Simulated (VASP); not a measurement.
A run of VASP 6.6.1:

POSCAR

```
Os
1.0
    2.7393806551      0.0000000000      0.0000000000
   -1.3696903275      2.3723732379      0.0000000000
    0.0000000000      0.0000000000      4.3138178725
Os
2
Direct
    0.3333333333      0.6666666667      0.2500000000
    0.6666666667      0.3333333333      0.7500000000
```

File INCAR.step1:

```
SYSTEM = Os
PREC     = Accurate       ! precision mode
ENCUT    = 620            ! plane-wave cutoff, eV
ISMEAR   = -1             ! smearing method
SIGMA    = 0.1            ! smearing width, eV
LREAL    = .False.        ! projectors in reciprocal space
LASPH    = .True.         ! aspherical terms in the spheres
NELM     = 120            ! most SCF steps
NBANDS   = 23             ! bands
GGA      = PE             ! functional
ALGO     = Normal         ! electronic algorithm
EDIFF    = 1E-5           ! SCF threshold, eV
LWAVE    = .True.         ! write WAVECAR
LCHARG   = .False.        ! write CHGCAR
GGA_COMPAT= .False.
```

INCAR.step2

```
SYSTEM = Os
PREC     = Accurate       ! precision mode
ENCUT    = 620            ! plane-wave cutoff, eV
EDIFF    = 1E-6           ! SCF threshold, eV
ISMEAR   = -1             ! smearing method
SIGMA    = 0.1            ! smearing width, eV
LREAL    = .False.        ! projectors in reciprocal space
LASPH    = .True.         ! aspherical terms in the spheres
NELM     = 120            ! most SCF steps
ALGO     = Normal         ! electronic algorithm
ISIF     = 2              ! what is computed and relaxed
LWAVE    = .False.        ! write WAVECAR
LCHARG   = .False.        ! write CHGCAR
METAGGA  = R2SCAN         ! meta-GGA
LMIXTAU  = .True.       
NBANDS   = 23             ! bands
ISTART   = 1            
GGA_COMPAT= .False.
```

Contents of KPOINTS:

```
Automatic mesh
0
Gamma
  14 14 8
  0 0 0
```

Potentials or basis: VASP PAW PBE potentials, release 64 (Os_sv_GW).

The run is started by

```console
$ cat potpaw_PBE.64/Os_sv_GW/POTCAR > POTCAR
$ cp INCAR.step1 INCAR
$ mpirun -np 1 vasp_std > vasp.out
$ cp INCAR.step2 INCAR
$ mpirun -np 1 vasp_std > vasp.out
```

Hardware: 1 thread of AMD EPYC 7R13 Processor (Zen 3), on a shared host.

Estimate the wall time of this run.

Wall time 5.4 min on 1 thread of AMD EPYC 7R13 Processor (Zen 3), on a shared host, peak memory 0.2 GiB. Counts: k points 120.
